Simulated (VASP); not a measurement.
Set up this calculation in VASP 6.6.1, as the native input.

```
Task                   : relaxation of cell and atoms
Functional             : PBE
Potentials or basis    : VASP PAW PBE potentials, release 64 (Ni, O)
Cutoff                 : 600 eV
k mesh                 : 20 × 20 × 18
Occupations            : gaussian, width 0.1 eV
Spin                   : no spin polarisation
Dipole correction      : no
Further INCAR settings : ALGO = Normal; EDIFF = 1e-07; IBRION = 2; EDIFFG = -0.01; NSW = 100; ISIF = 3
```

The structure of NiO lies in POSCAR:

```
NiO
1.0
    2.6878338147      0.0000000000      0.0000000000
    0.0000000000      2.6878338147      0.0000000000
    0.0000000000      0.0000000000      3.2395908856
Ni O
1 1
Direct
    0.0000000000      0.0000000000      0.5000000000
    0.5000000000      0.5000000000      0.5000000000
```

The cell was generated, and may not be a known phase.

One way to write it, as run:

INCAR

```
PREC     = Accurate       # precision mode
ENCUT    = 600            # plane-wave cutoff, eV
EDIFF    = 1E-7           # SCF threshold, eV
ISMEAR   = 0              # smearing method
SIGMA    = 0.1            # smearing width, eV
LREAL    = False          # projectors in reciprocal space
LASPH    = True           # aspherical terms in the spheres
NELM     = 100            # most SCF steps
ALGO     = Normal         # electronic algorithm
ISIF     = 3              # what is computed and relaxed
LWAVE    = False          # write WAVECAR
LCHARG   = False          # write CHGCAR
GGA      = PE             # functional
IBRION   = 2              # ionic algorithm
NSW      = 100            # ionic steps
EDIFFG   = -0.01          # ionic threshold
```

KPOINTS

```
regular mesh
0
Gamma
  20 20 18
```

Potentials or basis: VASP PAW PBE potentials, release 64 (Ni, O).

Launch:

```console
$ cat potpaw_PBE.64/Ni/POTCAR potpaw_PBE.64/O/POTCAR > POTCAR
$ mpirun -np 1 vasp_std > vasp.out
```

Results of the run:

```yaml
Relaxed_volume: 11.49 Å³/atom
Relaxed_cell: a = 2.692 Å, b = 2.692 Å, c = 3.171 Å, α = 90.00°, β = 90.00°, γ = 90.00°
Space_group_after_relaxing_to_0.1_Å: P4/mmm (No. 123)
Energy_gained_by_relaxing: 0.3 meV/atom
Ionic_steps: 12
Pressure_after_relaxing: 0.0 GPa
Band_gap_on_the_k_mesh: zero (bands 8 and 9 overlap by 1.45 eV)
```

Caveat: the run has no spin polarisation; semilocal functionals often make such compounds metallic where correlation or magnetic order opens a gap, which also shifts bond lengths.

Wall time 9.1 min on 1 thread of Intel Xeon 8481C, on a shared host, peak memory 0.4 GiB.
